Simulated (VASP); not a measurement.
Crystal: ErSc2Sb3.

```xyz
6
Lattice="4.2753 0.0000 0.0000 0.0000 2.1540 8.0108 0.0000 -2.1540 8.0108" Properties=species:S:1:pos:R:3 pbc="T T T"
Er    0.0000    0.0000   12.0378
Sc    0.0000    0.0000    1.5573
Sc    2.1377    0.0000   14.4799
Sb    2.1377    0.0000    3.9741
Sb    0.0000    0.0000    7.0199
Sb    2.1377    0.0000    8.9925
```

The cell was generated, and may not be a known phase.

* Program: VASP 6.6.1
* Task: relaxation of cell and atoms
* Functional: PBE
* Potentials or basis: VASP PAW PBE potentials, release 64 (Er_3, Sc_sv, Sb), 4f in core
* Cutoff: 500 eV
* k mesh: 4 × 4 × 4
* Occupations: gaussian, width 0.2 eV
* Spin: no spin polarisation

At the start: pressure 1.7 GPa; volume 24.59 Å³/atom.

**Question.** How do energy, volume and symmetry change on relaxing?

**Answer.** Over 12 steps the energy falls by 150.6 meV/atom and the volume is 24.79 Å³/atom (+0.8 %); space group Amm2 (No. 38, to 0.1 Å) before and after.

Step by step:
```csv
step,energy change (eV),largest force (eV/Å),pressure (GPa),volume (Å³)
1,0.0000,1.9121,1.70,147.55
2,-0.4043,1.1782,-1.46,153.10
3,-0.5148,0.7016,-3.34,157.80
4,-0.7217,0.5086,1.19,147.35
5,-0.7225,0.5110,0.92,147.86
6,-0.8202,0.3993,0.63,147.79
7,-0.8680,0.3564,0.37,147.59
8,-0.8692,0.3676,0.39,147.62
9,-0.8840,0.2694,-0.52,149.49
10,-0.8856,0.2272,-0.91,150.36
11,-0.8945,0.1769,-0.66,149.83
12,-0.9034,0.0671,-0.08,148.71
```

Final structure:
```
Er Sc Sb
1.0
     4.33407    0.00000    0.00000
     0.00000    2.08911    8.21214
     0.00000   -2.08911    8.21214
Er Sc Sb
1 2 3
Direct
  0.00000 0.74956 0.74956
  0.00000 0.08059 0.08059
  0.50000 0.92122 0.92122
  0.50000 0.24819 0.24819
  0.00000 0.41666 0.41666
  0.50000 0.58356 0.58356
```

Caveat: the k points lie up to 0.39 Å⁻¹ apart in the final cell, too coarse for converged energies and pressures of a metal; the relaxation stopped at a loose force limit of 0.08 eV/Å, so its end isn't a converged minimum.

Run time: the PBE cell relaxation behind this (6 atoms in its input) took 34 min of wall time on one MPI rank of AMD EPYC 7R43 (Zen 3). The command was `mpirun -np 1 vasp_std > vasp.out`. The host was shared, so the time is rough.
